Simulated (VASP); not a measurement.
Set up this calculation in VASP 6.6.1, as the native input.

```
Task                   : single point
Functional             : PBE
Potentials or basis    : VASP PAW PBE potentials, release 64 (Ga_d, Pd, S)
Cutoff                 : 500 eV
k mesh                 : 4 × 4 × 1
Occupations            : gaussian, width 0.15 eV
Spin                   : no spin polarisation
Dipole correction      : no
Further INCAR settings : ALGO = Normal; EDIFF = 1e-06; NBANDS = 59
```

The structure of Ga2PdS2 lies in POSCAR:

```
Ga2PdS2
1.0
    4.1155142892      0.0000000000      0.0000000000
   -2.0577571446      3.5641399241      0.0000000000
    0.0000000000      0.0000000000     12.9087993981
Ga Pd S
4 2 4
Direct
    0.0000000000      0.0000000000      0.0000000000
    0.0000000000      0.0000000000      0.5000000000
    0.3333333333      0.6666666667      0.2500000000
    0.6666666667      0.3333333333      0.7500000000
    0.0000000000      0.0000000000      0.2500000000
    0.0000000000      0.0000000000      0.7500000000
    0.3333333333      0.6666666667      0.6076790020
    0.6666666667      0.3333333333      0.1076790020
    0.3333333333      0.6666666667      0.8923209980
    0.6666666667      0.3333333333      0.3923209980
```

The cell was generated, and may not be a known phase.

One way to write it, as run:

INCAR

```
ALGO     = Normal         # electronic algorithm
EDIFF    = 1E-6           # SCF threshold, eV
ENCUT    = 500            # plane-wave cutoff, eV
GGA      = PE             # functional
GGA_COMPAT= F            
ISIF     = 2              # what is computed and relaxed
ISMEAR   = 0              # smearing method
LASPH    = T              # aspherical terms in the spheres
LCHARG   = F              # write CHGCAR
LREAL    = F              # projectors in reciprocal space
LWAVE    = F              # write WAVECAR
NBANDS   = 59             # bands
NELM     = 120            # most SCF steps
PREC     = Accurate       # precision mode
SIGMA    = 0.15           # smearing width, eV
```

KPOINTS

```
k-points
0
Gamma
  4 4 1
```

Potentials or basis: VASP PAW PBE potentials, release 64 (Ga_d, Pd, S).

The run is started by

```bash
$ cat potpaw_PBE.64/Ga_d/POTCAR potpaw_PBE.64/Pd/POTCAR potpaw_PBE.64/S/POTCAR > POTCAR
$ mpirun -np 1 vasp_std > vasp.out
```

Results of the run:

```
Pressure               : 0.3 GPa
Largest force          : 0.058 eV/Å
Band gap on the k mesh : zero (bands 48 and 49 overlap by 0.53 eV)
```

Caveat: the k points lie up to 0.49 Å⁻¹ apart, too coarse for converged energies and pressures of a metal.

Run time: 61 s on 1 thread of Intel Xeon 8481C (shared host), peak memory 0.29 GiB.
